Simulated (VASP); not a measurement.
# InP in VASP: single point with LDA

Aim: the single point of InP with LDA.

All numbers are computed with VASP 6.6.1; they aren't measurements. Logs are shortened: lines on timing, memory, paths and dates and some standing lists are left out, and cuts for length are marked.

### 1 The cell of the first run

The cell holds a slab with vacuum, 12 atoms: a = 4.121 Å, b = 5.828 Å, c = 25.303 Å, α = 90.00°, β = 90.00°, γ = 90.00°.

### 2 Single point, LDA

INCAR

```
ALGO = Normal
DIPOL = 0.5 0.5 0.500
EDIFF = 1E-6
ENCUT = 520
IDIPOL = 3
ISIF = 2
ISMEAR = 0
LASPH = True
LCHARG = False
LDIPOL = True
LREAL = False
LWAVE = False
NBANDS = 66
NELM = 80
PREC = Accurate
SIGMA = 0.05
```

KPOINTS

```
Automatic mesh
0
Gamma
  9 6 1
  0.5 0.5 0
```

POSCAR

```
InP
1.0
    4.1210459678      0.0000000000      0.0000000000
    0.0000000000      5.8280390988      0.0000000000
    0.0000000000      0.0000000000     25.3026149195
In P
6 6
Direct
    0.5000000000      0.5000000000      0.2964120516
    0.0000000000      0.0000000000      0.3778472310
    0.5000000000      0.5000000000      0.4592824103
    0.0000000000      0.0000000000      0.5407175897
    0.5000000000      0.5000000000      0.6221527690
    0.0000000000      0.0000000000      0.7035879484
    0.0000000000      0.2500000000      0.2964120516
    0.5000000000      0.7500000000      0.3778472310
    0.0000000000      0.2500000000      0.4592824103
    0.5000000000      0.7500000000      0.5407175897
    0.0000000000      0.2500000000      0.6221527690
    0.5000000000      0.7500000000      0.7035879484
```

Potentials or basis: VASP PAW LDA potentials, release 64 (In_d, P).

Command:

```sh
$ cat potpaw_LDA.64/In_d/POTCAR potpaw_LDA.64/P/POTCAR > POTCAR
$ mpirun -np 1 vasp_std > vasp.out
```

OUTCAR:

```text
EDIFF = 1E-6
   ENCUT = 520
   ISIF = 2
   ISMEAR = 0
   LASPH = True
   LREAL = False
   NELM = 80
   PREC = Accurate

 ion  position               nearest neighbor table
   1  0.500  0.500  0.296-   7 2.52   7 2.52   8 2.52
   2  0.000  0.000  0.378-   9 2.52   8 2.52   8 2.52   7 2.52
   3  0.500  0.500  0.459-   8 2.52   9 2.52   9 2.52  10 2.52
   4  0.000  0.000  0.541-  11 2.52  10 2.52  10 2.52   9 2.52
   5  0.500  0.500  0.622-  10 2.52  11 2.52  11 2.52  12 2.52
   6  0.000  0.000  0.704-  12 2.52  12 2.52  11 2.52
   7  0.000  0.250  0.296-   1 2.52   1 2.52   2 2.52
   8  0.500  0.750  0.378-   3 2.52   2 2.52   2 2.52   1 2.52
   9  0.000  0.250  0.459-   2 2.52   3 2.52   3 2.52   4 2.52
  10  0.500  0.750  0.541-   5 2.52   4 2.52   4 2.52   3 2.52
  11  0.000  0.250  0.622-   4 2.52   5 2.52   5 2.52   6 2.52
  12  0.500  0.750  0.704-   6 2.52   6 2.52   5 2.52

  LATTYP: Found a simple orthorhombic cell.
 ALAT       =     4.1210459678
 B/A-ratio  =     1.4142135624
 C/A-ratio  =     6.1398526290

  Lattice vectors:

 A1 = (   4.1210459678,   0.0000000000,   0.0000000000)
 A2 = (   0.0000000000,   5.8280390988,   0.0000000000)
 A3 = (   0.0000000000,   0.0000000000,  25.3026149195)

Analysis of symmetry for initial positions (statically):
=====================================================================
 Subroutine PRICEL returns:
 Original cell was already a primitive cell.

 Routine SETGRP: Setting up the symmetry group for a
 simple orthorhombic supercell.

 Subroutine GETGRP returns: Found  4 space group operations
 (whereof  2 operations were pure point group operations)
 out of a pool of  8 trial point group operations.

The static configuration has the point symmetry C_1h.
 The point group associated with its full space group is C_2v.

Analysis of symmetry for dynamics (positions and initial velocities):
=====================================================================
 Subroutine PRICEL returns:
 Original cell was already a primitive cell.

 Routine SETGRP: Setting up the symmetry group for a
 simple orthorhombic supercell.

 Subroutine GETGRP returns: Found  4 space group operations
 (whereof  2 operations were pure point group operations)
 out of a pool of  8 trial point group operations.

The dynamic configuration has the point symmetry C_1h.
 The point group associated with its full space group is C_2v.

 Subroutine INISYM returns: Found  4 space group operations
 (whereof  2 operations are pure point group operations),
 and found     1 'primitive' translations

----------------------------------------------------------------------------------------

                                     Primitive cell

  volume of cell :     607.7085

  direct lattice vectors                    reciprocal lattice vectors
     4.121045968  0.000000000  0.000000000     0.242656842  0.000000000  0.000000000
     0.000000000  5.828039099  0.000000000     0.000000000  0.171584298  0.000000000
     0.000000000  0.000000000 25.302614920     0.000000000  0.000000000  0.039521607

  length of vectors
     4.121045968  5.828039099 25.302614920     0.242656842  0.171584298  0.039521607

  position of ions in fractional coordinates (direct lattice)
     0.500000000  0.500000000  0.296412052
     0.000000000  0.000000000  0.377847231
     0.500000000  0.500000000  0.459282410
     0.000000000  0.000000000  0.540717590
     0.500000000  0.500000000  0.622152769
     0.000000000  0.000000000  0.703587948
     0.000000000  0.250000000  0.296412052
     0.500000000  0.750000000  0.377847231
     0.000000000  0.250000000  0.459282410
     0.500000000  0.750000000  0.540717590
     0.000000000  0.250000000  0.622152769
     0.500000000  0.750000000  0.703587948

  ion indices of the primitive-cell ions
   primitive index   ion index
                 1           1
                 2           2
                 3           3
                 4           4
                 5           5
                 6           6
                 7           7
                 8           8
                 9           9
                10          10
                11          11
                12          12

----------------------------------------------------------------------------------------

 KPOINTS: Automatic mesh

Automatic generation of k-mesh.
 Grid dimensions read from file:
 generate k-points for:    9    6    1

 Generating k-lattice:

  Cartesian coordinates                     Fractional coordinates (reciprocal lattice)
     0.026961871  0.000000000  0.000000000     0.111111111  0.000000000  0.000000000
     0.000000000  0.028597383  0.000000000     0.000000000  0.166666667  0.000000000
     0.000000000  0.000000000  0.039521607     0.000000000  0.000000000  1.000000000

  Length of vectors
     0.026961871  0.028597383  0.039521607

  Shift w.r.t. Gamma in fractional coordinates (k-lattice)
     0.500000000  0.500000000  0.000000000

 Subroutine IBZKPT returns following result:
 ===========================================

 Found     15 irreducible k-points:

 Following reciprocal coordinates:
            Coordinates               Weight
  0.055556  0.083333  0.000000      4.000000
  0.166667  0.083333  0.000000      4.000000
  0.277778  0.083333  0.000000      4.000000
  0.388889  0.083333  0.000000      4.000000
  0.500000  0.083333  0.000000      2.000000
  0.055556  0.250000  0.000000      4.000000
  0.166667  0.250000  0.000000      4.000000
  0.277778  0.250000  0.000000      4.000000
  0.388889  0.250000  0.000000      4.000000
  0.500000  0.250000  0.000000      2.000000
  0.055556  0.416667  0.000000      4.000000
  0.166667  0.416667  0.000000      4.000000
  0.277778  0.416667  0.000000      4.000000
  0.388889  0.416667  0.000000      4.000000
  0.500000  0.416667  0.000000      2.000000
   k-points           NKPTS =     15   k-points in BZ     NKDIM =     15   number of bands    NBANDS=     66
   number of dos      NEDOS =    301   number of ions     NIONS =     12
   total plane-waves  NPLWV = 294912
   dimension x,y,z NGX =    32 NGY =   48 NGZ =  192
   dimension x,y,z NGXF=    64 NGYF=   96 NGZF=  384
   ions per type =               6   6
   NGX,Y,Z   is equivalent  to a cutoff of  12.91, 13.69, 12.61 a.u.
   NGXF,Y,Z  is equivalent  to a cutoff of  25.82, 27.38, 25.23 a.u.
 SYSTEM =  unknown system
   PREC   = accura    normal or accurate (medium, high low for compatibility)
   ISTART =      0    job   : 0-new  1-cont  2-samecut
   ICHARG =      2    charge: 1-file 2-atom 10-const
   ISPIN  =      1    spin polarized calculation?
   LNONCOLLINEAR =      F non collinear calculations
   LSORBIT =      F    spin-orbit coupling
   LASPH  =      T    aspherical Exc in radial PAW
   ENCUT  =  520.0 eV  38.22 Ry    6.18 a.u.   7.66 10.84 47.05*2*pi/ulx,y,z
   NELM   =     80;   NELMIN=  2; NELMDL= -5     # of ELM steps
   EDIFF  = 0.1E-05   stopping-criterion for ELM
   LREAL  =      F    real-space projection
   EDIFFG = 0.1E-04   stopping-criterion for IOM
   NSW    =      0    number of steps for IOM
   IBRION =     -1    ionic relax: 0-MD 1-quasi-New 2-CG
   NFREE  =      0    steps in history (QN), initial steepest desc. (CG)
   ISIF   =      2    stress and relaxation
   ISYM   =      2    0-nonsym 1-usesym 2-fastsym
   POTIM  = 0.5000    time-step for ionic-motion
   TEBEG  =    0.0;   TEEND  =   0.0 temperature during run
   PSTRESS=    0.0 pullay stress
   NELECT =     108.0000    total number of electrons
   NUPDOWN=      -1.0000    fix difference up-down
   EMIN   =  10.00;   EMAX   =-10.00  energy-range for DOS
   EFERMI =   0.00;   METHOD = LEGACY
   ISMEAR =     0;   SIGMA  =   0.05  broadening in eV -4-tet -1-fermi 0-gaus
   EFERMI_NEDOS =   21; number of points for ismear=-14 and -15
   IALGO  =     38    algorithm
   IMIX   =      4    mixing-type and parameters
     AMIX     =   0.40;   BMIX     =  1.00
     AMIX_MAG =   1.60;   BMIX_MAG =  1.00
  volume/ion in A,a.u.               =      50.64       341.75
  Fermi-wavevector in a.u.,A,eV,Ry     =   0.920416  1.739335 11.526396  0.847166
  Thomas-Fermi vector in A             =   2.045719
   LORBIT       =      0    0 simple, 1 ext, 2 COOP (PROOUT), +10 PAW based schemes
   GGA     = CA    functional components
   LHFCALC =     F    Hartree Fock is set to
   AEXX    =    0.0000 exact exchange contribution
   IVDW    =     0    specifies the selected vdW correction
   LEPSILON=     F    determine dielectric tensor
   LRPA    =     F    only Hartree local field effects (RPA)
 non-spin polarized calculation
 Gauss-broadening in eV      SIGMA  =   0.05
  energy-cutoff  :      520.00
  volume of cell :      607.71
 maximum number of plane-waves:     16386
 NGX is ok and might be reduce to    32

 number of electron     107.9999979 magnetization

 dipolmoment           0.000000      0.000000      0.000000 electrons x Angstroem

 Free energy of the ion-electron system (eV)
  ---------------------------------------------------
  ext. energy  EPLUGINS =         0.00000000
  ---------------------------------------------------
  free energy    TOTEN  =       -54.47189711 eV

  energy without entropy =      -54.47189711  energy(sigma->0) =      -54.47189711

 E-fermi :   0.1985     XC(G=0):  -5.3574

 val. band max:       -0.0676027647   @ k =   0.0556   0.2500   0.0000
 cond. band min:       0.6126296382   @ k =   0.0556   0.0833   0.0000
 fundamental gap:      0.6802324029
 Fermi energy:         0.1984566216

 k-point     1 :       0.0556    0.0833    0.0000
  band No.  band energies     occupation
      1     -14.4655      2.00000
      2     -14.4469      2.00000
      3     -14.4151      2.00000
      4     -14.3674      2.00000
      5     -14.3604      2.00000
      6     -14.3426      2.00000
[... 1024 lines left out ...]
     65       4.5751      0.00000
     66       4.5751      0.00000

------------------------ aborting loop because EDIFF is reached ----------------------------------------

 vacuum level on the upper side and lower side of the slab       (xc-potential included)        -0.123        -0.123

  FORCE on cell =-STRESS in cart. coord.  units (eV):
  Direction    XX          YY          ZZ          XY          YZ          ZX
  --------------------------------------------------------------------------------------
  -------------------------------------------------------------------------------------
  Total       -2.6759789     -2.8481453      0.4040319      0.0000000      0.0000000      0.0000000
  in kB       -7.0550151     -7.5089188      1.0651994      0.0000000      0.0000000      0.0000000
  external PRESSURE =      -4.4995781 kB  Pullay stress =       0.0000000 kB

 VOLUME and BASIS-vectors are now :
 -----------------------------------------------------------------------------
  energy-cutoff  :      520.00
  volume of cell :      607.71
      direct lattice vectors                 reciprocal lattice vectors
     4.121045968  0.000000000  0.000000000     0.242656842  0.000000000  0.000000000
     0.000000000  5.828039099  0.000000000     0.000000000  0.171584298  0.000000000
     0.000000000  0.000000000 25.302614920     0.000000000  0.000000000  0.039521607

 POSITION                                       TOTAL-FORCE (eV/Angst)
 -----------------------------------------------------------------------------------
      2.06052      2.91402      7.50000         0.000000     -1.047248      1.137214
      0.00000      0.00000      9.56052         0.000000      0.264016      0.060752
      2.06052      2.91402     11.62105         0.000000     -0.150507      0.096673
      0.00000      0.00000     13.68157         0.000000     -0.150507     -0.096673
      2.06052      2.91402     15.74209         0.000000      0.264016     -0.060752
      0.00000      0.00000     17.80261         0.000000     -1.047248     -1.137214
      0.00000      1.45701      7.50000         0.000000      0.295742     -1.049833
      2.06052      4.37103      9.56052         0.000000      0.545659     -0.374115
      0.00000      1.45701     11.62105         0.000000      0.092337      0.170720
      2.06052      4.37103     13.68157         0.000000      0.092337     -0.170720
      0.00000      1.45701     15.74209         0.000000      0.545659      0.374115
      2.06052      4.37103     17.80261         0.000000      0.295742      1.049833
 -----------------------------------------------------------------------------------
    total drift:                                0.000000      0.000550      0.000000

  FREE ENERGIE OF THE ION-ELECTRON SYSTEM (eV)
  ---------------------------------------------------
  free  energy   TOTEN  =       -54.4718971105 eV

  energy  without entropy=      -54.4718971105  energy(sigma->0) =      -54.47189711

 vacuum level on the upper side and lower side of the slab         4.861         4.861
```

Wall time 17 min (1 thread of Oxide Virtual Turin-like, shared host); peak memory 0.67 GiB.

What came out:

* Free energy: -54.4719 eV
* Largest force: 1.546 eV/Å
* Band gap on the k mesh: 0.68 eV (least direct gap 0.70 eV)

Forces in eV/Å, atoms in the order of the input:
```
In   0.000 -1.047  1.137
In   0.000  0.264  0.061
In   0.000 -0.151  0.097
In   0.000 -0.151 -0.097
In   0.000  0.264 -0.061
In   0.000 -1.047 -1.137
P    0.000  0.296 -1.050
P    0.000  0.546 -0.374
P    0.000  0.092  0.171
P    0.000  0.092 -0.171
P    0.000  0.546  0.374
P    0.000  0.296  1.050
```

Levels at points of the mesh, in eV from the valence-band top:
```
           k point  band 52  band 53  band 54  band 55  band 56  band 57
(0.06, 0.08, 0.00)    -0.29    -0.05    -0.02     0.68     1.16     2.17
```

Caveat: semilocal functionals underestimate gaps, and a narrow one can read as zero; spin-orbit coupling is left out, which moves the levels of the heavy elements.
